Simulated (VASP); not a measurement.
## Ca2Al2O3: relaxation of cell and atoms with PBE

Crystal: Ca2Al2O3.

```
Ca Al O
1.0
    -3.70000    3.70000    3.70000
     3.70000   -3.70000    3.70000
     3.70000    3.70000   -3.70000
Ca Al O
4 4 6
Direct
  0.02000 0.50000 0.00000
  0.00000 0.02000 0.50000
  0.50000 0.00000 0.02000
  0.48000 0.48000 0.48000
  0.50000 0.00000 0.55000
  0.55000 0.50000 0.00000
  0.00000 0.55000 0.50000
  0.95000 0.95000 0.95000
  0.48000 0.75000 0.23000
  0.25000 0.27000 0.02000
  0.75000 0.23000 0.48000
  0.02000 0.25000 0.27000
  0.27000 0.02000 0.25000
  0.23000 0.48000 0.75000
```

```yaml
Program: VASP 6.6.1
Task: relaxation of cell and atoms
Functional: PBE
Potentials_or_basis: VASP PAW PBE potentials, release 64 (Ca_sv, Al, O)
Cutoff: 600 eV
k_mesh: 3 × 3 × 3
Occupations: gaussian, width 0.2 eV
Spin: no spin polarisation
Dipole_correction: no
Further_INCAR_settings: ALGO = Normal; EDIFF = 1e-06; IBRION = 2; EDIFFG = -0.08; NSW = 36; ISIF = 3
```

```json
{
  "Relaxed volume": "14.46 Å³/atom",
  "Relaxed cell": "a = 6.406 Å, b = 6.406 Å, c = 6.406 Å, α = 109.47°, β = 109.47°, γ = 109.47°",
  "Space group after relaxing (to 0.1 Å)": "I2_13 (No. 199)",
  "Energy gained by relaxing": "425.3 meV/atom",
  "Ionic steps": "13",
  "Pressure after relaxing": "0.2 GPa",
  "Largest force after relaxing": "0.057 eV/Å",
  "Band gap on the k mesh": "zero (bands 44 and 45 overlap by 0.03 eV)"
}
```

Forces on the atoms (eV/Å):
```
Ca   0.033 -0.033 -0.033
Ca  -0.033  0.033 -0.033
Ca  -0.033 -0.033  0.033
Ca   0.033  0.033  0.033
Al   0.024  0.024 -0.024
Al  -0.024  0.024  0.024
Al   0.024 -0.024  0.024
Al  -0.024 -0.024 -0.024
O    0.000 -0.044  0.000
O    0.044  0.000  0.000
O   -0.044  0.000  0.000
O    0.000  0.044  0.000
O    0.000  0.000  0.044
O    0.000  0.000 -0.044
```

Step by step:
| step | energy change (eV) | largest force (eV/Å) | pressure (GPa) | volume (Å³) |
| --- | --- | --- | --- | --- |
| 1 | 0.0000 | 4.6655 | -3.56 | 202.61 |
| 2 | -4.7055 | 1.5417 | 4.95 | 193.34 |
| 3 | -4.8206 | 1.2663 | 7.35 | 191.79 |
| 4 | -5.5702 | 0.7453 | -1.88 | 208.38 |
| 5 | -5.5707 | 0.7427 | -2.03 | 208.77 |
| 6 | -5.7466 | 0.5890 | -0.97 | 205.04 |
| 7 | -5.8913 | 0.2095 | 2.80 | 196.17 |
| 8 | -5.8985 | 0.2520 | 1.95 | 197.83 |
| 9 | -5.9229 | 0.4691 | -0.88 | 202.40 |
| 10 | -5.9354 | 0.2270 | 0.12 | 200.68 |
| 11 | -5.9460 | 0.1191 | -0.08 | 201.84 |
| 12 | -5.9494 | 0.0956 | -0.26 | 202.94 |
| 13 | -5.9536 | 0.0570 | 0.22 | 202.41 |

Final structure:
```
Ca Al O
1.0
    -3.69875    3.69875    3.69875
     3.69875   -3.69875    3.69875
     3.69875    3.69875   -3.69875
Ca Al O
4 4 6
Direct
  0.00334 0.50000 0.00000
  0.00000 0.00334 0.50000
  0.50000 0.00000 0.00334
  0.49666 0.49666 0.49666
  0.50000 0.00000 0.49961
  0.49961 0.50000 0.00000
  0.00000 0.49961 0.50000
  0.00039 0.00039 0.00039
  0.52676 0.75000 0.27676
  0.25000 0.22324 0.97324
  0.75000 0.27676 0.52676
  0.97324 0.25000 0.22324
  0.22324 0.97324 0.25000
  0.27676 0.52676 0.75000
```

Levels at points of the mesh, in eV from the Fermi level:
```csv
k point,band 42,band 43,band 44,band 45,band 46,band 47
"(0.00, 0.00, 0.00)",-1.18,-1.18,-1.18,-0.04,-0.04,2.58
```

It took 14 min on 1 thread of AMD EPYC 9R14 (Zen 4) (shared host), peak memory 0.4 GiB.

Caveat: the k points lie up to 0.40 Å⁻¹ apart in the final cell; the relaxation stopped at a loose force limit of 0.08 eV/Å, so its end isn't a converged minimum.
